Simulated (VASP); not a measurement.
Runs of VASP 6.6.1 on AlRu. The structure is that of space group Pm-3m (No. 221), or close to it. The cells are those of the table. 

| cell | further INCAR settings | gap on the mesh (eV) | pressure (GPa) |
| --- | --- | --- | --- |
| a = 3.066, b = 3.066, c = 2.992 Å, 2 atoms | ALGO = Fast; EDIFF = 1e-06; NBANDS = 16 | none | (a) |
| a = 3.141, b = 3.141, c = 2.992 Å, 2 atoms | ALGO = Fast; EDIFF = 1e-06; NBANDS = 16 | none | -19.1 |
| a = 3.066, b = 3.066, c = 3.141 Å, 2 atoms | ALGO = Fast; EDIFF = 1e-07; NBANDS = 16 | none | (c) |
| a = 3.066, b = 3.066, c = 2.917 Å, 2 atoms | ALGO = Fast; EDIFF = 1e-06; NBANDS = 16 | none | -7.7 |
| a = 3.066, b = 3.066, c = 2.842 Å, 2 atoms | ALGO = Fast; EDIFF = 1e-07; NBANDS = 16 | none | (b) |
| a = 2.992, b = 2.992, c = 3.066 Å, 2 atoms | ALGO = Fast; EDIFF = 1e-06; NBANDS = 16 | none | -8.0 |
| a = 3.141, b = 3.141, c = 2.917 Å, 2 atoms | ALGO = Fast; EDIFF = 1e-06; NBANDS = 16 | none | -15.3 |
| a = 2.917, b = 2.917, c = 3.141 Å, 2 atoms | ALGO = Fast; EDIFF = 1e-06; NBANDS = 16 | none | -2.2 |

Alike in all rows: task single point; level PBEsol; potentials or basis VASP PAW PBE potentials, release 64 (Al, Ru_pv); no spin polarisation; k mesh 16 × 16 × 16; cutoff (eV) 520; smearing gaussian 0.15 eV.

Q: Estimate the missing entries.

A: (a) -12.3; (b) -2.1; (c) -19.3.

Caveats: the PAW data sets were made with another functional, which shifts forces and pressure a little; the cell stands under tension (at least some runs); the stress differs along the axes, from -21 to -15 GPa (at least some runs); the stress differs along the axes, from -10 to -2 GPa (at least some runs); the stress differs along the axes, from -7 to 7 GPa (at least some runs); the stress differs along the axes, from -19 to -8 GPa (at least some runs); the stress differs along the axes, from -10 to 2 GPa (at least some runs).

A k mesh can miss the band edges, and the runs leave out spin-orbit coupling on Ru.

A gap of «none» marks levels without a gap at the run's occupations.

Time and hardware: 8 timed runs behind this (PBEsol single point; inputs of 2 atoms) took 78 s to 1.8 min of wall time each (median 90 s), on one MPI rank of Intel Xeon 6975P-C (Granite Rapids). Launch command: `mpirun -np 1 vasp_std > vasp.out`. The hosts were shared with other jobs.
